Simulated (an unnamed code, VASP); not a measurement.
Two plane-wave programs on Hf2SnTe6

```
CELL_PARAMETERS angstrom
3.52979 2.03792 7.09942
-3.52979 2.03792 7.09942
0.00000 -4.07585 7.09942
ATOMIC_POSITIONS crystal
Hf 0.33336 0.33336 0.33336
Hf 0.66664 0.66664 0.66664
Sn 0.00000 0.00000 0.00000
Te 0.26885 0.56466 0.91652
Te 0.56466 0.91652 0.26885
Te 0.91652 0.26885 0.56466
Te 0.08348 0.73115 0.43534
Te 0.43534 0.08348 0.73115
Te 0.73115 0.43534 0.08348
```

Alike in both runs: functional PBE; k mesh 6 × 6 × 6; occupations gaussian, width 0.1 eV; no spin polarisation.

The unnamed code relaxed the structure, and its values are those at the end. VASP's run is a single point on that final structure, the one shown.

|  | VASP | unnamed code |
| --- | --- | --- |
| version | VASP 6.6.1 | unnamed code |
| potentials or method | VASP PAW PBE potentials, release 64 (Hf_pv, Sn_d, Te) | scalar-relativistic, plane waves, PAW |
| plane-wave cutoff (eV) | 520 | 420 |
| valence electrons in the cell | 70 | 162 |

The unnamed code gave:

| Property | Result |
| --- | --- |
| gap on the k mesh at the Fermi level (eV) | none |
| pressure (GPa) | 0.0 |
| rms of the force components (eV/Å) | 0.003 |

Question: Which values does VASP return?

Answer: gap on the k mesh at the Fermi level (eV): none; pressure (GPa): -0.1; rms of the force components (eV/Å): 0.011.

A gap of «none» marks a metal or a gap that the smearing closes. VASP's potentials hold 70 valence electrons a cell and the unnamed code's 162, so a difference there can come from the potentials and not from the codes.

Neither program's run includes spin-orbit coupling.

How long it took:

- unnamed code: 17 s of wall time on 4 threads of an AMD EPYC 9R45 (Zen 5), started by `dft run input.yaml --threads 4 --pin off --max-ram 8192MiB --backend cpu --events-out ev --progress --plain --runs-dir out`.

Each time is that of a single run on a host shared with other jobs, which can slow it. The unnamed code's time covers its whole relaxation, of 2 steps. The unnamed code was a development build.
